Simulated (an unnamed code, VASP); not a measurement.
**TaF3 in VASP and in the unnamed code**

The input INCAR:

```
PREC = Accurate ; ENCUT = 600
EDIFF = 1E-6 ; ISMEAR = -1
SIGMA = 0.1 ; LREAL = F
LASPH = T ; NELM = 120
ALGO = Normal ; ISIF = 2
LWAVE = F ; LCHARG = F
GGA = PE ; NBANDS = 24
GGA_COMPAT = F
```

File KPOINTS:

```
Automatic mesh
0
Gamma
  3 3 3
```

File POSCAR:

```
TaF3
1.0
    3.9012000000      0.0000000000      0.0000000000
    0.0000000000      3.9012000000      0.0000000000
    0.0000000000      0.0000000000      3.9012000000
Ta F
1 3
Direct
   -0.0003585295      0.0000424881      0.0001359398
    0.5022438165      0.0002027797      0.0002415960
   -0.0010631719      0.4987677972     -0.0015422984
    0.0022341238      0.0006247502      0.5000059609
```

Input for the unnamed code:

```yaml
crystal:
  lattice:
    - [3.9012, 0.0, 0.0]
    - [0.0, 3.9012, 0.0]
    - [0.0, 0.0, 3.9012]
  atoms:
    - { symbol: Ta, position: [-0.00035852946929814945, 4.248814539934284e-05, 0.0001359398096233342] }
    - { symbol: F, position: [0.5022438165053751, 0.0002027796624888818, 0.0002415960086004147] }
    - { symbol: F, position: [-0.0010631718974517036, 0.49876779715385794, -0.0015422983654399388] }
    - { symbol: F, position: [0.00223412382447686, 0.0006247502346068204, 0.5000059608910488] }
kpoints:
  mp_grid:
    grid: [3, 3, 3]
hamiltonian:
  xc: pbe
scf:
  occupations:
    method: fermi_dirac
output:
  forces: true
```

Alike in both runs: task single point; functional PBE; k mesh 3 × 3 × 3; no spin polarisation.

```csv
,VASP,unnamed code
version,VASP 6.6.1,unnamed code
potentials or method,"VASP PAW PBE potentials, release 64 (Ta_pv, F)","plane waves, PAW"
plane-wave cutoff (eV),600,420
occupations,"fermi-dirac, width 0.1 eV",fermi-dirac
valence electrons in the cell,32,34
```

VASP gave:

```
rms of the force components (eV/Å) : 0.172
```

**Question.** What did the unnamed code give for the same quantities?

**Answer.** rms of the force components (eV/Å): 0.165.

Atom by atom the forces differ by 0.007 eV/Å (rms over components). VASP's potentials hold 32 valence electrons a cell and the unnamed code's 34, so a difference there can come from the potentials and not from the codes.

The k mesh is coarse, so the values compare programs but aren't converged. Neither program's run includes spin-orbit coupling.
